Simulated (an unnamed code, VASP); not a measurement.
## TiRh in VASP and in the unnamed code

```
Ti Rh
1.0
     2.94897    0.00000    0.00000
     0.00000    2.94897    0.00000
     0.00000    0.00000    3.29970
Ti Rh
1 1
Cartesian
  1.4745 1.4745 1.6499
  0.0000 0.0000 0.0000
```

Alike in both runs: task single point; functional r2SCAN; k mesh 16 × 16 × 14; occupations methfessel-paxton of order 1, width 0.2 eV; no spin polarisation.

|  | VASP | unnamed code |
| --- | --- | --- |
| version | VASP 6.6.1 | unnamed code |
| potentials or method | VASP PAW PBE potentials, release 64 (Ti_sv, Rh_sv_GW) | scalar-relativistic, plane waves, PAW |
| plane-wave cutoff (eV) | 680 | 520 |
| valence electrons in the cell | 29 | 29 |

```csv
,VASP,unnamed code,unnamed code less VASP
gap on the k mesh at the Fermi level (eV),none,none,-
pressure (GPa),6.2,5.5,-0.65
"traceless stress, the component that is largest in VASP (GPa)",1.80,1.73,-0.070
```

VASP's potentials were made for PBE, not for r2SCAN. A gap of «none» marks a metal or a gap that the smearing closes.

Run times:

- unnamed code: 11 s of wall time on 1 thread of an Intel Xeon 6975P-C (Granite Rapids), started by `dft run input.yaml --threads 1 --pin off --max-ram 2048MiB --backend cpu --events-out ev --progress --plain --runs-dir out`.

Each run was timed once on a host shared with other jobs, which can slow it. A run may also have computed things that aren't shown. The unnamed code was a development build. These times show the scale of the cost.
